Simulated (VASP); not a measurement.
# Li3Ta (P6_3/mmc) in VASP: further runs, part 2 of 2

VASP 6.6.1. Earlier steps stand in the parts before.

## (4) Relaxation of cell and atoms, PBE

The input, INCAR:

```
SYSTEM = Li3Ta
PREC = Accurate
ENCUT = 600
EDIFF = 1E-6
ISMEAR = 0
SIGMA = 0.1
LREAL = .FALSE.
LASPH = .TRUE.
NELM = 100
ALGO = Fast
ISIF = 3
LWAVE = .FALSE.
LCHARG = .FALSE.
GGA = PE
IBRION = 2
NSW = 90
EDIFFG = -0.04
```

The input, KPOINTS:

```
regular mesh
0
G
  6 6 4
  0 0 0
```

The input, POSCAR:

```
Li3Ta
1.0
    5.3691007805      0.0000000000      0.0000000000
   -2.6845503903      4.6497776714      0.0000000000
    0.0000000000      0.0000000000      4.3095317874
Li Ta
6 2
Direct
    0.8330000000      0.6660000000      0.2500000000
    0.1670000000      0.8330000000      0.7500000000
    0.3340000000      0.1670000000      0.2500000000
    0.1670000000      0.3340000000      0.7500000000
    0.8330000000      0.1670000000      0.2500000000
    0.6660000000      0.8330000000      0.7500000000
    0.3333333333      0.6666666667      0.2500000000
    0.6666666667      0.3333333333      0.7500000000
```

Command:

```sh
$ cat potpaw_PBE.64/Li_sv/POTCAR potpaw_PBE.64/Ta_pv/POTCAR > POTCAR
$ mpirun -np 1 vasp_std > vasp.out
```

It took 40 min on 1 thread of Oxide Virtual Turin-like, shared host; peak memory 0.29 GiB.

The run converged. Its results:

| Property | Result |
| --- | --- |
| Free energy | -28.7781 eV |
| Relaxed volume | 15.83 Å³/atom |
| Relaxed cell | a = 5.694 Å, b = 5.694 Å, c = 4.509 Å, α = 90.00°, β = 90.00°, γ = 120.00° |
| Space group after relaxing (to 0.1 Å) | P6_3/mmc (No. 194) |
| Energy gained by relaxing | 69.1 meV/atom |
| Ionic steps | 5 |
| Pressure after relaxing | 0.1 GPa |
| Largest force after relaxing | 0.016 eV/Å |
| Band gap on the k mesh | zero (bands 20 and 21 overlap by 0.59 eV) |

Forces in eV/Å, atoms in the order of the input:
```
Li   0.000 -0.016  0.000
Li   0.014 -0.008  0.000
Li   0.014  0.008  0.000
Li   0.000  0.016  0.000
Li  -0.014  0.008  0.000
Li  -0.014 -0.008  0.000
Ta   0.000  0.000  0.000
Ta   0.000  0.000  0.000
```

Stress tensor (GPa, compression positive):
```
 0.34  0.00  0.00
 0.00  0.34  0.00
 0.00  0.00 -0.34
```

Step by step:
```
step  energy change (eV)  largest force (eV/Å)  pressure (GPa)  volume (Å³)
   1              0.0000                0.2904            9.93       107.59
   2             -0.5106                0.0549            2.29       121.10
   3             -0.5520                0.0334           -0.40       128.08
   4             -0.5533                0.0210           -0.04       127.03
   5             -0.5532                0.0163            0.11       126.62
```

Final structure:
```
CELL_PARAMETERS angstrom
5.69434 0.00000 0.00000
-2.84717 4.93145 0.00000
0.00000 0.00000 4.50903
ATOMIC_POSITIONS crystal
Li 0.83507 0.67014 0.25000
Li 0.16493 0.83507 0.75000
Li 0.32986 0.16493 0.25000
Li 0.16493 0.32986 0.75000
Li 0.83507 0.16493 0.25000
Li 0.67014 0.83507 0.75000
Ta 0.33333 0.66667 0.25000
Ta 0.66667 0.33333 0.75000
```

Levels at points of the mesh, in eV from the Fermi level:
```
           k point  band 16  band 17  band 18  band 19  band 20  band 21  band 22  band 23  band 24  band 25
(0.00, 0.00, 0.00)    -0.51    -0.51    -0.49    -0.49    -0.07    -0.07     0.57     0.90     0.96     0.96
(0.50, 0.00, 0.00)    -0.76    -0.57    -0.50    -0.48    -0.34     0.01     0.43     0.61     1.25     1.57
(0.00, 0.00, 0.50)    -0.77    -0.77    -0.77     0.49     0.49     0.49     0.49     1.00     1.01     1.21
(0.50, 0.00, 0.50)    -1.19    -0.74    -0.74    -0.70    -0.70     0.11     0.11     1.09     1.09     1.50
```

Caveat: the k points lie up to 0.35 Å⁻¹ apart in the final cell, too coarse for converged energies and pressures of a metal; the cutoff is under 1.25 times the usual one of these potentials, so pressure, stress and relaxed cells hold a basis-set (Pulay) error; the volume moved by over 15 % at a fixed basis, so the end points are rough; spin-orbit coupling is left out, which moves the levels of the heavy elements.

## (5) Single point, PBE

This run uses another cell than the first one, of 15.90 Å³/atom.

The input, INCAR:

```
PREC = Accurate ; ENCUT = 520
EDIFF = 1E-7 ; ISMEAR = 0
SIGMA = 0.1 ; LREAL = False
LASPH = True ; NELM = 80
ALGO = Fast ; ISIF = 2
LWAVE = False ; LCHARG = False
GGA = PE ; NBANDS = 30
```

The input, KPOINTS:

```
Automatic mesh
0
Gamma
  12 12 8
```

The input, POSCAR:

```
Li3Ta
1.0
    5.7058988899      0.0000000000      0.0000000000
   -2.8529494449      4.9414533901      0.0000000000
    0.0000000000      0.0000000000      4.5100145253
Li Ta
6 2
Direct
    0.8349083537      0.6698167075      0.2500000000
    0.1650916463      0.8349083537      0.7500000000
    0.3301832925      0.1650916463      0.2500000000
    0.1650916463      0.3301832925      0.7500000000
    0.8349083537      0.1650916463      0.2500000000
    0.6698167075      0.8349083537      0.7500000000
    0.3333333333      0.6666666667      0.2500000000
    0.6666666667      0.3333333333      0.7500000000
```

Command:

```sh
$ cat potpaw_PBE.64/Li_sv/POTCAR potpaw_PBE.64/Ta_pv/POTCAR > POTCAR
$ mpirun -np 1 vasp_std > vasp.out
```

Wall time 45 min (1 thread of Oxide Virtual Turin-like, shared host); peak memory 0.41 GiB.

Results (log left out):

```yaml
Free_energy: -28.7664 eV
Largest_force: 0.003 eV/Å
Band_gap_on_the_k_mesh: zero (bands 20 and 21 overlap by 0.63 eV)
```

Forces in eV/Å, atoms in the order of the input:
```
Li   0.000 -0.003  0.000
Li   0.003 -0.002  0.000
Li   0.003  0.002  0.000
Li   0.000  0.003  0.000
Li  -0.003  0.002  0.000
Li  -0.003 -0.002  0.000
Ta   0.000  0.000  0.000
Ta   0.000  0.000  0.000
```

Levels at points of the mesh, in eV from the Fermi level:
| k point | band 16 | band 17 | band 18 | band 19 | band 20 | band 21 | band 22 | band 23 | band 24 | band 25 |
| --- | --- | --- | --- | --- | --- | --- | --- | --- | --- | --- |
| (0.00, 0.00, 0.00) | -0.50 | -0.50 | -0.48 | -0.48 | -0.05 | -0.05 | 0.59 | 0.91 | 0.97 | 0.97 |
| (0.50, 0.00, 0.00) | -0.73 | -0.56 | -0.49 | -0.47 | -0.33 | 0.02 | 0.44 | 0.62 | 1.26 | 1.57 |
| (0.00, 0.00, 0.50) | -0.76 | -0.76 | -0.76 | 0.49 | 0.49 | 0.49 | 0.49 | 1.01 | 1.01 | 1.40 |
| (0.50, 0.00, 0.50) | -1.18 | -0.73 | -0.73 | -0.69 | -0.69 | 0.13 | 0.13 | 1.10 | 1.10 | 1.50 |

Caveat: the cutoff is under 1.25 times the usual one of these potentials, so pressure, stress and relaxed cells hold a basis-set (Pulay) error; spin-orbit coupling is left out, which moves the levels of the heavy elements.

## (6) Overview

```csv
task,cell,k mesh,cutoff (eV),gap on the mesh (eV),largest force (eV/Å)
single point,"a = 5.369, b = 5.369, c = 4.310 Å, angles 90.0, 90.0, 120.0°, 8 atoms, atomic positions A",6 × 6 × 4,520,none,0.29
single point,"a = 5.712, b = 5.712, c = 4.495 Å, angles 90.0, 90.0, 120.0°, 8 atoms, atomic positions B",6 × 6 × 4,520,none,-
relaxation of cell and atoms,"relaxed from a = 5.369, b = 5.369, c = 4.310 Å, angles 90.0, 90.0, 120.0°, 8 atoms, atomic positions A",6 × 6 × 4,600,none,0.02
single point,"a = 5.706, b = 5.706, c = 4.510 Å, angles 90.0, 90.0, 120.0°, 8 atoms, atomic positions C",12 × 12 × 8,520,none,-
```

Alike in all rows: level PBE; potentials or basis VASP PAW PBE potentials, release 64 (Li_sv, Ta_pv); no spin polarisation; smearing gaussian 0.1 eV.

Caveats: some runs use coarse meshes; the cutoff is under 1.25 times the usual one of these potentials, so pressure, stress and relaxed cells hold a basis-set (Pulay) error; spin-orbit coupling is left out, which moves the levels of the heavy elements; the volume moved by over 15 % at a fixed basis, so the end points are rough (at least some runs).

Total energies depend on the potentials used, so only differences within one code and one set of settings carry meaning.
